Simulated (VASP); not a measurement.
Write the native input for VASP 6.6.1 that does the following.

```
Task                    : single point
Functional              : PBEsol
Potentials or basis     : VASP PAW PBE potentials, release 64 (Cl, I, N, Li_sv)
Cutoff                  : 650 eV
k mesh                  : 5 × 5 × 5
Occupations             : fermi-dirac, width 0.1 eV
Spin                    : no spin polarisation
Dipole correction       : no
k mesh for the DOS      : 8 × 8 × 8
Occupations for the DOS : tetrahedron
Further INCAR settings  : ALGO = Normal; EDIFF = 1e-06; NBANDS = 33
```

Li6I2NCl:

```
Cl I N Li
1.0
     0.00000    4.65747    4.65747
     4.65747    0.00000    4.65747
     4.65747    4.65747    0.00000
Cl I N Li
1 2 1 6
Direct
  0.00000 0.00000 0.00000
  0.75000 0.75000 0.75000
  0.25000 0.25000 0.25000
  0.50000 0.50000 0.50000
  0.68340 0.31660 0.68340
  0.68340 0.31660 0.31660
  0.31660 0.68340 0.31660
  0.31660 0.68340 0.68340
  0.68340 0.68340 0.31660
  0.31660 0.31660 0.68340
```

The input as run:

POSCAR

```
Li6I2NCl
1.0
    0.0000000000      4.6574680000      4.6574680000
    4.6574680000      0.0000000000      4.6574680000
    4.6574680000      4.6574680000      0.0000000000
Cl I N Li
1 2 1 6
Direct
    0.0000000000      0.0000000000      0.0000000000
    0.7500000000      0.7500000000      0.7500000000
    0.2500000000      0.2500000000      0.2500000000
    0.5000000000      0.5000000000      0.5000000000
    0.6834000000      0.3166000000      0.6834000000
    0.6834000000      0.3166000000      0.3166000000
    0.3166000000      0.6834000000      0.3166000000
    0.3166000000      0.6834000000      0.6834000000
    0.6834000000      0.6834000000      0.3166000000
    0.3166000000      0.3166000000      0.6834000000
```

INCAR.step1

```
  PREC = Accurate
  ENCUT = 650
  EDIFF = 1E-6
  ISMEAR = -1
  SIGMA = 0.1
  LREAL = F
  LASPH = T
  NELM = 120
  ALGO = Normal
  ISIF = 2
  LWAVE = F
  LCHARG = T
  GGA = PS
  NBANDS = 33
  GGA_COMPAT = F
  NEDOS = 2001
  LORBIT = 11
```

KPOINTS.step1

```
Automatic mesh
0
Gamma
  5 5 5
```

INCAR.step2

```
  PREC = Accurate
  ENCUT = 650
  EDIFF = 1E-6
  ISMEAR = -5
  SIGMA = 0.1
  LREAL = F
  LASPH = T
  NELM = 120
  ALGO = Normal
  ISIF = 2
  LWAVE = F
  LCHARG = F
  GGA = PS
  LORBIT = 11
  NBANDS = 33
  NEDOS = 1001
  ICHARG = 11
  GGA_COMPAT = F
```

KPOINTS.step2

```
Automatic mesh
0
Gamma
  8 8 8
```

Potentials or basis: VASP PAW PBE potentials, release 64 (Cl, I, N, Li_sv).

The run is started by

```bash
$ cat potpaw_PBE.64/Cl/POTCAR potpaw_PBE.64/I/POTCAR potpaw_PBE.64/N/POTCAR potpaw_PBE.64/Li_sv/POTCAR > POTCAR
$ cp INCAR.step1 INCAR
$ cp KPOINTS.step1 KPOINTS
$ mpirun -np 1 vasp_std > vasp.out
$ cp INCAR.step2 INCAR
$ cp KPOINTS.step2 KPOINTS
$ mpirun -np 1 vasp_std > vasp.out
```

It gave:

```yaml
Valence_electrons_inside_the_program's_atomic_spheres: Cl 5.08; I 4.30; N 3.84; Li 2.14
```

Run time: 6.1 min on 1 thread of Intel(R) Xeon(R) Processor (Emerald Rapids) (shared host), peak memory 0.56 GiB.
